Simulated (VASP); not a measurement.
# MnS (F-43m) in VASP: notebook, part 2 of 2

VASP 6.6.1. The steps go on from the part before.

### 3 Vibrations by perturbation theory, PBEsol

This run uses another cell than the first one, of 14.13 Å³/atom.

INCAR

```
ALGO = Normal ; EDIFF = 1E-8
ENCUT = 520 ; GGA = PS
IBRION = 8 ; ISIF = 2
ISMEAR = 0 ; LASPH = True
LCHARG = False ; LREAL = False
LWAVE = False ; NELM = 100
NSW = 1 ; PREC = Accurate
SIGMA = 0.2
```

KPOINTS

```
k-points
0
Gamma
  16 16 16
```

POSCAR

```
MnS
1.0
    0.0000000000      2.4176269694      2.4176269694
    2.4176269694      0.0000000000      2.4176269694
    2.4176269694      2.4176269694      0.0000000000
Mn S
1 1
Direct
    0.0000000000      0.0000000000      0.0000000000
    0.7500000000      0.7500000000      0.7500000000
```

Potentials or basis: VASP PAW PBE potentials, release 64 (Mn_pv, S).

On the command line:

```console
> cat potpaw_PBE.64/Mn_pv/POTCAR potpaw_PBE.64/S/POTCAR > POTCAR
> mpirun -np 1 vasp_std > vasp.out
```

OUTCAR:

```text
EDIFF = 1E-8
   ENCUT = 520
   GGA = PS
   IBRION = 8
   ISIF = 2
   ISMEAR = 0
   LASPH = True
   LREAL = False
   NELM = 100
   NSW = 1
   PREC = Accurate

 ion  position               nearest neighbor table
   1  0.000  0.000  0.000-   2 2.09   2 2.09   2 2.09   2 2.09
   2  0.750  0.750  0.750-   1 2.09   1 2.09   1 2.09   1 2.09

  LATTYP: Found a face centered cubic cell.
 ALAT       =     4.8352539388

  Lattice vectors:

 A1 = (   0.0000000000,   2.4176269694,   2.4176269694)
 A2 = (   2.4176269694,   0.0000000000,   2.4176269694)
 A3 = (   2.4176269694,   2.4176269694,   0.0000000000)

Analysis of symmetry for initial positions (statically):
=====================================================================
 Subroutine PRICEL returns:
 Original cell was already a primitive cell.

 Routine SETGRP: Setting up the symmetry group for a
 face centered cubic supercell.

 Subroutine GETGRP returns: Found 24 space group operations
 (whereof 24 operations were pure point group operations)
 out of a pool of 48 trial point group operations.

The static configuration has the point symmetry T_d .

Analysis of symmetry for dynamics (positions and initial velocities):
=====================================================================
 Subroutine PRICEL returns:
 Original cell was already a primitive cell.

 Routine SETGRP: Setting up the symmetry group for a
 face centered cubic supercell.

 Subroutine GETGRP returns: Found 24 space group operations
 (whereof 24 operations were pure point group operations)
 out of a pool of 48 trial point group operations.

The dynamic configuration has the point symmetry T_d .

 Subroutine INISYM returns: Found 24 space group operations
 (whereof 24 operations are pure point group operations),
 and found     1 'primitive' translations

----------------------------------------------------------------------------------------

                                     Primitive cell

  volume of cell :      28.2617

  direct lattice vectors                    reciprocal lattice vectors
     0.000000000  2.417626969  2.417626969    -0.206814371  0.206814371  0.206814371
     2.417626969  0.000000000  2.417626969     0.206814371 -0.206814371  0.206814371
     2.417626969  2.417626969  0.000000000     0.206814371  0.206814371 -0.206814371

  length of vectors
     3.419040849  3.419040849  3.419040849     0.358212998  0.358212998  0.358212998

  position of ions in fractional coordinates (direct lattice)
     0.000000000  0.000000000  0.000000000
     0.750000000  0.750000000  0.750000000

  ion indices of the primitive-cell ions
   primitive index   ion index
                 1           1
                 2           2
[... 139 lines left out ...]
      8       7.2639      2.00000
      9       7.2639      2.00000
     10      12.2163      0.00000
     11      12.2163      0.00000
     12      12.2163      0.00000
     13      12.2336      0.00000
[... 354 lines left out ...]
  band No.  band energies     occupation
      1     -39.4504      2.00000
      2     -39.4480      2.00000
      3     -39.4473      2.00000
      4      -7.4125      2.00000
      5       2.9525      2.00000
      6       3.1967      2.00000
      7       3.2116      2.00000
      8       7.1819      2.00000
      9       7.2726      2.00000
     10      11.5010      0.00000
     11      11.7704      0.00000
     12      12.1810      0.00000
     13      12.9436      0.00000

 [... further k-points ...]

------------------------ aborting loop because EDIFF is reached ----------------------------------------

  FORCE on cell =-STRESS in cart. coord.  units (eV):
  Direction    XX          YY          ZZ          XY          YZ          ZX
  --------------------------------------------------------------------------------------
  -------------------------------------------------------------------------------------
  Total        1.4553268      1.4553268      1.4553268     -0.0000000     -0.0000000      0.0000000
  in kB       82.5036626     82.5036626     82.5036626     -0.0000000     -0.0000000      0.0000000
  external PRESSURE =      82.5036626 kB  Pullay stress =       0.0000000 kB

 VOLUME and BASIS-vectors are now :
 -----------------------------------------------------------------------------
  energy-cutoff  :      520.00
  volume of cell :       28.26
      direct lattice vectors                 reciprocal lattice vectors
     0.000000000  2.417626969  2.417626969    -0.206814371  0.206814371  0.206814371
     2.417626969  0.000000000  2.417626969     0.206814371 -0.206814371  0.206814371
     2.417626969  2.417626969  0.000000000     0.206814371  0.206814371 -0.206814371

 POSITION                                       TOTAL-FORCE (eV/Angst)
 -----------------------------------------------------------------------------------
      0.00000      0.00000      0.00000         0.000000      0.000000      0.000000
      3.62644      3.62644      3.62644        -0.000000     -0.000000     -0.000000
 -----------------------------------------------------------------------------------
    total drift:                               -0.000002     -0.000002     -0.000001

  FREE ENERGIE OF THE ION-ELECTRON SYSTEM (eV)
  ---------------------------------------------------
  free  energy   TOTEN  =       -14.7613680967 eV

  energy  without entropy=      -14.7166964758  energy(sigma->0) =      -14.73903229

[... ionic steps 2 to 3 ...]

--------------------------------------- Ionic step        4  -------------------------------------------

------------------------ aborting loop because EDIFF is reached ----------------------------------------

[... ionic steps 5 to 6 ...]

--------------------------------------- Ionic step        7  -------------------------------------------

 Free energy of the ion-electron system (eV)
  ---------------------------------------------------
  ---------------------------------------------------
  free energy    TOTEN  =        -0.10086388 eV

  energy without entropy =       -0.10086388

------------------------ aborting loop because EDIFF is reached ----------------------------------------

 INTERNAL STRAIN TENSOR  FOR ION    2  DIRECTION 1   (eV/Angst):
 -----------------------------------------------------------------------------
     0.00710  0.00000  0.00000
     0.00000 -0.00349 17.84634
     0.00000 17.84634 -0.00349

 INTERNAL STRAIN TENSOR FOR ION    2 for displacements in x,y,z  (eV/Angst):
          X           Y           Z          XY          YZ          ZX
  --------------------------------------------------------------------------------
  x     0.00000     0.00000     0.00000     0.00000    17.84634     0.00000
  y     0.00000     0.00000     0.00000     0.00000     0.00000    17.84634
  z     0.00000     0.00000     0.00000    17.84634     0.00000     0.00000

 SECOND DERIVATIVES (NOT SYMMETRIZED)
 ------------------------------------
               1X          1Y          1Z          2X          2Y          2Z
  1X   -17.386716    0.000000    0.000000   17.386716    0.000000    0.000000
  1Y     0.000000  -17.386716    0.000000    0.000000   17.386716    0.000000
  1Z     0.000000    0.000000  -17.386716    0.000000    0.000000   17.386716
  2X    17.349989    0.000000    0.000000  -17.349989    0.000000    0.000000
  2Y     0.000000   17.349989    0.000000    0.000000  -17.349989    0.000000
  2Z     0.000000    0.000000   17.349989    0.000000    0.000000  -17.349989

 Eigenvectors and eigenvalues of the dynamical matrix
 ----------------------------------------------------

   1 f  =   14.477065 THz    90.962083 2PiTHz  482.902912 cm-1    59.872303 meV
             X         Y         Z           dx          dy          dz
      0.000000  0.000000  0.000000     0.000000    0.607495    0.000000
      3.626440  3.626440  3.626440     0.000000   -0.794324    0.000000
[... 21 lines left out ...]
   6 f/i=    0.007386 THz     0.046408 2PiTHz    0.246374 cm-1     0.030546 meV
             X         Y         Z           dx          dy          dz
      0.000000  0.000000  0.000000    -0.074435    0.423032    0.668172
      3.626440  3.626440  3.626440    -0.056927    0.323533    0.511015

--------------------------------------------------------------------------------------------------------

 ELASTIC MODULI CONTR FROM IONIC RELAXATION (kBar)
 Direction    XX          YY          ZZ          XY          YZ          ZX
 --------------------------------------------------------------------------------
 XX          -0.0000      0.0000     -0.0000     -0.0000      0.0000      0.0000
 YY           0.0000     -0.0000     -0.0000     -0.0000     -0.0000     -0.0000
 ZZ          -0.0000     -0.0000     -0.0000     -0.0000     -0.0000      0.0000
 XY          -0.0000     -0.0000     -0.0000   -972.8186      0.0000      0.0000
 YZ           0.0000     -0.0000     -0.0000      0.0000   -972.8186      0.0000
 ZX           0.0000     -0.0000      0.0000      0.0000      0.0000   -972.8186
 --------------------------------------------------------------------------------
```

OSZICAR:

```text
N       E                     dE             d eps       ncg     rms          rms(c)
DAV:   1     0.150960485883E+03    0.15096E+03   -0.11043E+04  3810   0.158E+03
DAV:   2    -0.845955713377E+01   -0.15942E+03   -0.15549E+03  3830   0.396E+02
DAV:   3    -0.162615802211E+02   -0.78020E+01   -0.77180E+01  4580   0.953E+01
DAV:   4    -0.163825693262E+02   -0.12099E+00   -0.12087E+00  4330   0.124E+01
[... 43 lines left out ...]
RMM:  10    -0.100864006315E+00   -0.35748E-06   -0.63313E-08 30619   0.214E-04    0.952E-05
RMM:  11    -0.100863951571E+00    0.54744E-07    0.97089E-09 30528   0.556E-05    0.170E-05
RMM:  12    -0.100863885348E+00    0.66223E-07    0.34036E-08 29783   0.203E-05    0.299E-06
RMM:  13    -0.100863872261E+00    0.13087E-07    0.37324E-08 33187   0.632E-06    0.152E-06
RMM:  14    -0.100863877667E+00   -0.54060E-08    0.43914E-08 21155   0.252E-06    0.857E-07
 Linear response finished
```

stdout:

```text
POSCAR found type information on POSCAR MnS
 POSCAR found :  2 types and       2 ions
 scaLAPACK will be used
 -----------------------------------------------------------------------------
|                                                                             |
|                                                                             |
|     You enforced a specific xc type in the INCAR file but a different       |
|     I HOPE YOU KNOW WHAT YOU ARE DOING!                                     |
|                                                                             |
 -----------------------------------------------------------------------------

 LDA part: xc-table for (Slater+PW92), standard interpolation
 POSCAR, INCAR and KPOINTS ok, starting setup
 FFT: planning ... GRIDC
 FFT: planning ... GRID_SOFT
 FFT: planning ... GRID
 WAVECAR not read
 entering main loop
 Linear response reoptimize wavefunctions to high precision
 Linear response DOF=           2
 Linear response progress:
 first order change of Fermi-energy   0.76423E-03
 force on displaced ion       1 direction 1 : -17.387   0.000   0.000
 Linear response progress:
 first order change of Fermi-energy  -0.42311E-03
 force on displaced ion       2 direction 1 : -17.350  -0.000  -0.000
 Linear response finished
```

Wall time 8 min (1 thread of Intel Xeon 6975P-C (Granite Rapids), shared host); peak memory 0.58 GiB.

Results:

```
Highest phonon frequency at Γ, LO-TO splitting left out : 483 cm⁻¹
```

Phonon frequencies in cm⁻¹ (negative: imaginary):
| q point | frequencies |
| --- | --- |
| (0.000, 0.000, 0.000) | 0 0 0 483 483 483 |

Caveat: the cell stands under pressure or tension, which shifts response properties; the PAW data sets were made with another functional, which shifts forces and pressure a little; the run has no spin polarisation. Spin polarisation is off, so any magnetic state and its effect on volume and gap are missing.
